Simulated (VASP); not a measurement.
Write the native input for VASP 6.6.1 that does the following.

- Task: single point
- Functional: PBE
- Dispersion: D3(BJ)
- Potentials or basis: VASP PAW PBE potentials, release 64 (B, N)
- Cutoff: 600 eV
- k mesh: 1 × 1 × 1
- Occupations: gaussian, width 0.01 eV
- Spin: no spin polarisation
- Dipole correction: no
- Further INCAR settings: LREAL = Auto; ALGO = Normal; EDIFF = 1e-06; NBANDS = 166

The structure of BN lies in POSCAR:

```
BN
1.0
   -5.0122276282     -2.8938109704      6.5897675201
    5.0122276282     -2.8938109704      6.5897675201
    0.0000000000      5.7876219407      6.5897675201
B N
32 32
Direct
    0.9998487721      0.4998487721      0.4998487721
    0.2498487721      0.7498487721      0.4998487721
    0.2498487721      0.4998487721      0.7498487721
    0.4998487721      0.4998487721      0.4998487721
    0.7498487721      0.7498487721      0.4998487721
    0.9998487721      0.9998487721      0.4998487721
    0.2498487721      0.2498487721      0.4998487721
    0.7498487721      0.4998487721      0.7498487721
    0.9998487721      0.7498487721      0.7498487721
    0.2498487721      0.9998487721      0.7498487721
    0.9998487721      0.4998487721      0.9998487721
    0.2498487721      0.7498487721      0.9998487721
    0.2498487721      0.4998487721      0.2498487721
    0.4998487721      0.9998487721      0.4998487721
    0.7498487721      0.2498487721      0.4998487721
    0.4998487721      0.7498487721      0.7498487721
    0.7498487721      0.9998487721      0.7498487721
    0.9998487721      0.2498487721      0.7498487721
    0.4998487721      0.4998487721      0.9998487721
    0.7498487721      0.7498487721      0.9998487721
    0.9998487721      0.9998487721      0.9998487721
    0.2498487721      0.2498487721      0.9998487721
    0.7498487721      0.4998487721      0.2498487721
    0.9998487721      0.7498487721      0.2498487721
    0.2498487721      0.9998487721      0.2498487721
    0.4998487721      0.2498487721      0.7498487721
    0.4998487721      0.9998487721      0.9998487721
    0.7498487721      0.2498487721      0.9998487721
    0.4998487721      0.7498487721      0.2498487721
    0.7498487721      0.9998487721      0.2498487721
    0.9998487721      0.2498487721      0.2498487721
    0.4998487721      0.2498487721      0.2498487721
    0.6663677279      0.1663677279      0.1663677279
    0.9163677279      0.4163677279      0.1663677279
    0.9163677279      0.1663677279      0.4163677279
    0.1663677279      0.1663677279      0.1663677279
    0.4163677279      0.4163677279      0.1663677279
    0.6663677279      0.6663677279      0.1663677279
    0.9163677279      0.9163677279      0.1663677279
    0.4163677279      0.1663677279      0.4163677279
    0.6663677279      0.4163677279      0.4163677279
    0.9163677279      0.6663677279      0.4163677279
    0.6663677279      0.1663677279      0.6663677279
    0.9163677279      0.4163677279      0.6663677279
    0.9163677279      0.1663677279      0.9163677279
    0.1663677279      0.6663677279      0.1663677279
    0.4163677279      0.9163677279      0.1663677279
    0.1663677279      0.4163677279      0.4163677279
    0.4163677279      0.6663677279      0.4163677279
    0.6663677279      0.9163677279      0.4163677279
    0.1663677279      0.1663677279      0.6663677279
    0.4163677279      0.4163677279      0.6663677279
    0.6663677279      0.6663677279      0.6663677279
    0.9163677279      0.9163677279      0.6663677279
    0.4163677279      0.1663677279      0.9163677279
    0.6663677279      0.4163677279      0.9163677279
    0.9163677279      0.6663677279      0.9163677279
    0.1663677279      0.9163677279      0.4163677279
    0.1663677279      0.6663677279      0.6663677279
    0.4163677279      0.9163677279      0.6663677279
    0.1663677279      0.4163677279      0.9163677279
    0.4163677279      0.6663677279      0.9163677279
    0.6663677279      0.9163677279      0.9163677279
    0.1663677279      0.9163677279      0.9163677279
```

These files were run (other wordings do the same):

INCAR

```
SYSTEM = BN
PREC = Accurate
ENCUT = 600
EDIFF = 1E-6
ISMEAR = 0
SIGMA = 0.01
LREAL = Auto
LASPH = .True.
NELM = 120
ALGO = Normal
ISIF = 2
LWAVE = .False.
LCHARG = .False.
GGA = PE
IVDW = 12
NBANDS = 166
GGA_COMPAT = .False.
```

KPOINTS

```
regular mesh
0
Gamma
  1 1 1
  0 0 0
```

Potentials or basis: VASP PAW PBE potentials, release 64 (B, N).

Command:

```bash
$ cat potpaw_PBE.64/B/POTCAR potpaw_PBE.64/N/POTCAR > POTCAR
$ mpirun -np 1 vasp_gam > vasp.out
```

Results of the run:

```
Pressure                   : 0.0 GPa
Largest force              : 0.022 eV/Å
Band gap on the k mesh     : 4.69 eV
Dispersion energy per atom : -0.142 eV
```

Caveat: the k points lie up to 0.79 Å⁻¹ apart.

Wall time 6.5 min on 1 thread of Intel Xeon 8259CL, on a shared host, peak memory 0.64 GiB.
